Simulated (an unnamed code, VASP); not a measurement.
SrPb2 in VASP and in the unnamed code

INCAR

```
SYSTEM = SrPb2
PREC = Accurate
ENCUT = 520
EDIFF = 1E-7
ISMEAR = 0
SIGMA = 0.1
LREAL = .FALSE.
LASPH = .TRUE.
NELM = 80
ALGO = Normal
ISIF = 2
LWAVE = .FALSE.
LCHARG = .FALSE.
GGA = PE
NBANDS = 26
```

The input KPOINTS:

```
regular mesh
0
G
  6 6 6
  0 0 0
```

POSCAR

```
SrPb2
1.0
   -1.9944060573      1.9944060573      6.4892422331
    1.9944060573     -1.9944060573      6.4892422331
    1.9944060573      1.9944060573     -6.4892422331
Sr Pb
1 2
Direct
    0.0000000000      0.0000000000      0.0000000000
    0.3400000000      0.3400000000      0.0000000000
    0.6600000000      0.6600000000      0.0000000000
```

Input for the unnamed code:

```yaml
crystal:
  lattice:
    - [-1.9944060573, 1.9944060573, 6.4892422331]
    - [1.9944060573, -1.9944060573, 6.4892422331]
    - [1.9944060573, 1.9944060573, -6.4892422331]
  atoms:
    - { symbol: Sr, position: [0.0, 0.0, 0.0] }
    - { symbol: Pb, position: [0.34, 0.34, 0.0] }
    - { symbol: Pb, position: [0.66, 0.66, 0.0] }
basis:
  ecutwfc: 420
kpoints:
  mp_grid: { grid: [6, 6, 6] }
hamiltonian:
  xc: pbe
scf:
  occupations: { method: gaussian, width: 0.1 }
  lower_state_search: "off"
output:
  forces: true
  stress: true
  eigenvalues: true
```

Alike in both runs: task single point; functional PBE; k mesh 6 × 6 × 6; occupations gaussian, width 0.1 eV; no spin polarisation.

```csv
,VASP,unnamed code
version,VASP 6.6.1,unnamed code
potentials or method,"VASP PAW PBE potentials, release 64 (Sr_sv, Pb_d)","scalar-relativistic, plane waves, PAW"
plane-wave cutoff (eV),520,420
valence electrons in the cell,38,38
```

```csv
,VASP,unnamed code,unnamed code less VASP
gap on the k mesh at the Fermi level (eV),none,none,-
pressure (GPa),0.1,0.1,0.00
"traceless stress, the component that is largest in VASP (GPa)",-1.25,-1.24,+0.007
rms of the force components (eV/Å),0.397,0.395,-0.0019
```

Atom by atom the forces differ by 0.002 eV/Å (rms over components). A gap of «none» marks a metal or a gap that the smearing closes. The functional is the same, so the differences come from potentials, cutoffs and numerics.

The k mesh is coarse, so the values compare programs but aren't converged. Neither program's run includes spin-orbit coupling.

How long it took:

|  | VASP | unnamed code |
| --- | --- | --- |
| wall time | not given | 6.2 s |
| run on | 1 core | 1 thread |
| processor | Intel Xeon 8259CL | Intel Xeon Platinum 8259CL (Skylake/Cascade Lake) |
| launch command | `mpirun -np 1 vasp_std > vasp.out` | `dft run input.yaml --threads 1 --pin off --max-ram 2560MiB --backend cpu --events-out ev --progress --plain --runs-dir out` |

Each run was timed once on a host shared with other jobs, which can slow it. A run may also have computed things that aren't shown. The unnamed code was a development build. These times show the scale of the cost.
